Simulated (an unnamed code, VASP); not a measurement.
TiO2 in VASP and in the unnamed code

Contents of POSCAR:

```
TiO2
1.0
   -1.8994484773      1.8994484773      4.8498387184
    1.8994484773     -1.8994484773      4.8498387184
    1.8994484773      1.8994484773     -4.8498387184
Ti O
2 4
Direct
    0.0000000000      0.0000000000      0.0000000000
    0.7500000000      0.2500000000      0.5000000000
    0.9564669609      0.4564669609      0.5000000000
    0.2064669609      0.2064669609      0.0000000000
    0.5435330391      0.0435330391      0.5000000000
    0.7935330391      0.7935330391      0.0000000000
```

INCAR.step1

```
SYSTEM = TiO2
ALGO = Normal ; EDIFF = 1E-5
ENCUT = 910 ; GGA = PE
GGA_COMPAT = .FALSE. ; ISMEAR = 0
LASPH = .TRUE. ; LCHARG = .FALSE.
LREAL = .FALSE. ; LWAVE = .TRUE.
NBANDS = 33 ; NELM = 120
PREC = Accurate ; SIGMA = 0.02
```

File INCAR.step2:

```
SYSTEM = TiO2
ALGO = Normal ; EDIFF = 1E-6
ENCUT = 910 ; GGA_COMPAT = .FALSE.
ISIF = 2 ; ISMEAR = 0
ISTART = 1 ; LASPH = .TRUE.
LCHARG = .TRUE. ; LELF = .TRUE.
LMIXTAU = .TRUE. ; LREAL = .FALSE.
LVHAR = .TRUE. ; LWAVE = .FALSE.
METAGGA = R2SCAN ; NBANDS = 33
NELM = 120 ; PREC = Accurate
SIGMA = 0.02
```

Contents of KPOINTS:

```
k-points
0
G
  10 10 10
  0 0 0
```

Input for the unnamed code:

```yaml
crystal:
  lattice:
    - [-1.8994484773, 1.8994484773, 4.8498387184]
    - [1.8994484773, -1.8994484773, 4.8498387184]
    - [1.8994484773, 1.8994484773, -4.8498387184]
  atoms:
    - { symbol: Ti, position: [0.0, 0.0, 0.0] }
    - { symbol: Ti, position: [0.75, 0.25, 0.5] }
    - { symbol: O, position: [0.9564669609, 0.4564669609, 0.5] }
    - { symbol: O, position: [0.2064669609, 0.2064669609, 0.0] }
    - { symbol: O, position: [0.5435330391, 0.0435330391, 0.5] }
    - { symbol: O, position: [0.7935330391, 0.7935330391, 0.0] }
basis:
  ecutwfc: 500
kpoints:
  mp_grid: { grid: [10, 10, 10] }
  band_path:
    path:
      - [[0.0, 0.0, 0.0], [0.0, 0.0, 0.5], [0.25, 0.25, 0.25], [0.0, 0.5, 0.0], [0.0, 0.0, 0.0], [0.5, 0.5, -0.5], [0.2883478, 0.7116522, -0.2883478]]
      - [[-0.2883478, 0.2883478, 0.2883478], [0.0, 0.0, 0.0]]
      - [[0.0, 0.0, 0.5], [-0.0766956, 0.0766956, 0.5]]
      - [[0.5, 0.5, -0.0766956], [0.5, 0.5, -0.5]]
    npoints: 10
hamiltonian:
  xc: r2scan
scf:
  occupations: { method: gaussian, width: 0.02 }
  n_extra_bands: 9
output:
  forces: true
  stress: true
  eigenvalues: true
```

Alike in both runs: task single point; functional r2SCAN; k mesh 10 × 10 × 10; occupations gaussian, width 0.02 eV; no spin polarisation.

|  | VASP | unnamed code |
| --- | --- | --- |
| version | VASP 6.6.1 | unnamed code |
| potentials or method | VASP PAW PBE potentials, release 64 (Ti_sv, O_h) | scalar-relativistic, plane waves, PAW |
| plane-wave cutoff (eV) | 910 | 500 |
| valence electrons in the cell | 48 | 48 |

```csv
,VASP,unnamed code,unnamed code less VASP
gap on the k mesh at the Fermi level (eV),2.55,2.51,-0.033
least direct gap on the mesh (eV),2.85,2.82,-0.035
rms of the force components (eV/Å),0.029,0.041,+0.0119
```

VASP's potentials were made for PBE, not for r2SCAN. Atom by atom the forces differ by 0.012 eV/Å (rms over components).

Noted on VASP's run: the cutoff is under 1.25 times that of the potentials, so the pressure is a little rough.

Run times:

|  | VASP | unnamed code |
| --- | --- | --- |
| wall time | not given | 14 s |
| run on | 1 core | 4 threads |
| processor | Intel Xeon Platinum 8488C (Sapphire Rapids) | AMD EPYC 7R43 (Zen 3) |
| launch command | `mpirun -np 1 vasp_std > vasp.out` | `dft run input.yaml --threads 4 --pin off --max-ram 6144MiB --backend cpu --events-out ev --progress --plain --runs-dir out` |

Each run was timed once on a shared host, so it is rough. A run may also have computed things that aren't shown. The unnamed code was a development build.
